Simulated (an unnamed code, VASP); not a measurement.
# One calculation of SnO2, two programs

```
Sn O
1.0
     4.80234    0.00000    0.00000
     0.00000    4.80235    0.00000
     0.00000    0.00000    3.27231
Sn O
2 4
Direct
  0.50000 0.50000 0.50000
  0.00000 0.00000 0.00000
  0.29193 0.29198 0.00000
  0.79193 0.20802 0.50000
  0.20807 0.79198 0.50000
  0.70807 0.70802 0.00000
```

Alike in both runs: task single point; functional PBE; k mesh 6 × 6 × 8; occupations gaussian, width 0.05 eV; no spin polarisation.

```csv
,VASP,unnamed code
version,VASP 6.6.1,unnamed code
potentials or method,"VASP PAW PBE potentials, release 64 (Sn_d, O)","scalar-relativistic, plane waves, PAW"
plane-wave cutoff (eV),520,520
valence electrons in the cell,52,52
```

```tsv
	VASP	unnamed code	unnamed code less VASP
gap on the k mesh at the Fermi level (eV)	0.34	0.35	+0.015
least direct gap on the mesh (eV)	0.34	0.35	+0.015
pressure (GPa)	0.2	-0.3	-0.51
traceless stress, the component that is largest in VASP (GPa)	-3.95	-3.89	+0.061
rms of the force components (eV/Å)	0.915	0.905	-0.0096
```

Atom by atom the forces differ by 0.010 eV/Å (rms over components). With one functional, cell and mesh, what is left measures potentials, basis and numerics.

Time and hardware:

|  | VASP | unnamed code |
| --- | --- | --- |
| wall time | not given | 2.5 s |
| run on | 1 core | 2 threads |
| processor | Intel Xeon Platinum 8559C (Emerald Rapids) | AMD EPYC 9R45 (Zen 5) |
| launch command | `mpirun -np 1 vasp_std > vasp.out` | `dft run input.yaml --threads 2 --pin off --max-ram 4096MiB --backend cpu --events-out ev --progress --plain --runs-dir out` |

Each run was timed once on a host shared with other jobs, which can slow it. A run may also have computed things that aren't shown. The unnamed code was a development build.
